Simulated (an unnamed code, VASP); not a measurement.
## One calculation of CrCuO2, two programs

```xyz
4
Lattice="1.5063 0.8696 5.7042 -1.5063 0.8696 5.7042 0.0000 -1.7393 5.7042" Properties=species:S:1:pos:R:3 pbc="T T T"
Cr    0.0000    0.0000    8.5563
Cu    0.0000    0.0000    0.0000
O     0.0000    0.0000    1.8556
O     0.0000    0.0000   15.2571
```

Alike in both runs: task single point; functional PBE; k mesh 14 × 14 × 14; occupations gaussian, width 0.05 eV; collinear spin.

```csv
,VASP,unnamed code
version,VASP 6.6.1,unnamed code
potentials or method,"VASP PAW PBE potentials, release 64 (Cr_pv, Cu, O)","scalar-relativistic, plane waves, PAW"
plane-wave cutoff (eV),600,420
valence electrons in the cell,35,45
```

```tsv
	VASP	unnamed code	unnamed code less VASP
gap on the k mesh at the Fermi level (eV)	1.10	1.11	+0.005
least direct gap on the mesh (eV)	1.30	1.31	+0.005
pressure (GPa)	0.5	0.0	-0.51
traceless stress, the component that is largest in VASP (GPa)	0.54	-0.01	-0.552
rms of the force components (eV/Å)	0.009	0.000	-0.0091
net moment per atom (μB)	0.75	0.75	0.000
size of the moment on the site where the two differ most (μB)	2.84	2.42	-0.419
```

Site moments also hang on the region over which each program counts them. Atom by atom the forces differ by 0.009 eV/Å (rms over components). VASP's potentials hold 35 valence electrons a cell and the unnamed code's 45, so a difference there can come from the potentials and not from the codes.

Time and hardware:

|  | VASP | unnamed code |
| --- | --- | --- |
| wall time | not given | 20 s |
| run on | 4 cores (one MPI rank each) | 4 threads |
| processor | Intel Xeon Platinum 8259CL (Skylake/Cascade Lake) | Arm Neoverse V2 |
| launch command | `mpirun -np 4 vasp_std > vasp.out` | `dft run input.yaml --threads 4 --pin off --max-ram 7168MiB --backend cpu --events-out ev --progress --plain --runs-dir out` |

Each time is that of a single run on a shared host, so it is rough. A time includes anything else that the run computed. The unnamed code was a development build.
